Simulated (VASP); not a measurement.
Set up this calculation in VASP 6.6.1, as the native input.

```yaml
Task: single point
Functional: PBE
Potentials_or_basis: VASP PAW PBE potentials, release 64 (Sc_sv, Ge_d)
Cutoff: 500 eV
k_mesh: 8 × 8 × 8
Occupations: gaussian, width 0.1 eV
Spin: no spin polarisation
Dipole_correction: no
Further_INCAR_settings: ALGO = Normal; EDIFF = 1e-06; NBANDS = 62
```

The structure of Sc3Ge5 lies in POSCAR:

```
Sc3Ge5
1.0
   -3.3597095303      3.3597095303      3.3597095303
    3.3597095303     -3.3597095303      3.3597095303
    3.3597095303      3.3597095303     -3.3597095303
Sc Ge
3 5
Direct
    0.0000000000      0.5000000000      0.5000000000
    0.5000000000      0.5000000000      0.0000000000
    0.5000000000      0.0000000000      0.5000000000
    0.0000000000      0.0000000000      0.0000000000
    0.0000000000      0.0000000000      0.5000000000
    0.0000000000      0.5000000000      0.0000000000
    0.5000000000      0.0000000000      0.0000000000
    0.5000000000      0.5000000000      0.5000000000
```

The input as run:

INCAR

```
SYSTEM = Sc3Ge5
PREC     = Accurate       ! precision mode
ENCUT    = 500            ! plane-wave cutoff, eV
EDIFF    = 1E-6           ! SCF threshold, eV
ISMEAR   = 0              ! smearing method
SIGMA    = 0.1            ! smearing width, eV
LREAL    = .False.        ! projectors in reciprocal space
LASPH    = .True.         ! aspherical terms in the spheres
NELM     = 120            ! most SCF steps
ALGO     = Normal         ! electronic algorithm
ISIF     = 2              ! what is computed and relaxed
LWAVE    = .False.        ! write WAVECAR
LCHARG   = .False.        ! write CHGCAR
GGA      = PE             ! functional
NBANDS   = 62             ! bands
GGA_COMPAT= .False.
```

KPOINTS

```
Automatic mesh
0
Gamma
  8 8 8
  0 0 0
```

Potentials or basis: VASP PAW PBE potentials, release 64 (Sc_sv, Ge_d).

Command:

```sh
$ cat potpaw_PBE.64/Sc_sv/POTCAR potpaw_PBE.64/Ge_d/POTCAR > POTCAR
$ mpirun -np 1 vasp_std > vasp.out
```

It gave:

| Property | Result |
| --- | --- |
| Pressure | 0.1 GPa |
| Band gap on the k mesh | zero (an odd number of electrons rules out a gap without spin polarisation) |

Caveat: an odd number of electrons without spin polarisation forces a metal; a magnetic or distorted state may lie lower.

Run time: 5.5 min on 1 thread of Intel Xeon 8481C, on a shared host, peak memory 0.37 GiB.
